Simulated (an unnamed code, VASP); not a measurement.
## One calculation of GaTe3O2, two programs

```
Ga Te O
1.0
     5.46429    0.00000    0.00000
     0.00000    5.46429    0.00000
     0.00000    0.00000    5.78598
Ga Te O
1 3 2
Direct
  0.00000 0.00000 0.62646
  0.50000 0.00000 0.58458
  0.00000 0.50000 0.58458
  0.50000 0.50000 0.25801
  0.50000 0.00000 0.24512
  0.00000 0.50000 0.24512
```

Alike in both runs: task single point; functional PBE; k mesh 4 × 4 × 4; occupations gaussian, width 0.1 eV; no spin polarisation.

|  | VASP | unnamed code |
| --- | --- | --- |
| version | VASP 6.6.1 | unnamed code |
| potentials or method | VASP PAW PBE potentials, release 64 (Ga_d, Te, O) | scalar-relativistic, plane waves, PAW |
| plane-wave cutoff (eV) | 520 | 420 |
| valence electrons in the cell | 43 | 73 |

The unnamed code gave:

| Property | Result |
| --- | --- |
| gap on the k mesh at the Fermi level (eV) | none |
| pressure (GPa) | -0.7 |
| traceless stress, the component that is largest in VASP (GPa) | -1.59 |
| rms of the force components (eV/Å) | 0.176 |

Question: Which values does VASP return?

Answer: gap on the k mesh at the Fermi level (eV): none; pressure (GPa): -0.7; traceless stress, the component that is largest in VASP (GPa): -1.48; rms of the force components (eV/Å): 0.183.

Atom by atom the forces differ by 0.017 eV/Å (rms over components). A gap of «none» marks a metal or a gap that the smearing closes. VASP's potentials hold 43 valence electrons a cell and the unnamed code's 73, so a difference there can come from the potentials and not from the codes.

Neither program's run includes spin-orbit coupling.

Run times:

- unnamed code: 25 s of wall time on 1 thread of an Intel Xeon at 2.5 GHz (Skylake/Cascade Lake), started by `dft run input.yaml --threads 1 --pin off --max-ram 2560MiB --backend cpu --events-out ev --progress --plain --runs-dir out`.

Each run was timed once on a host shared with other jobs, which can slow it. A run may also have computed things that aren't shown. The unnamed code was a development build. These times show the scale of the cost.
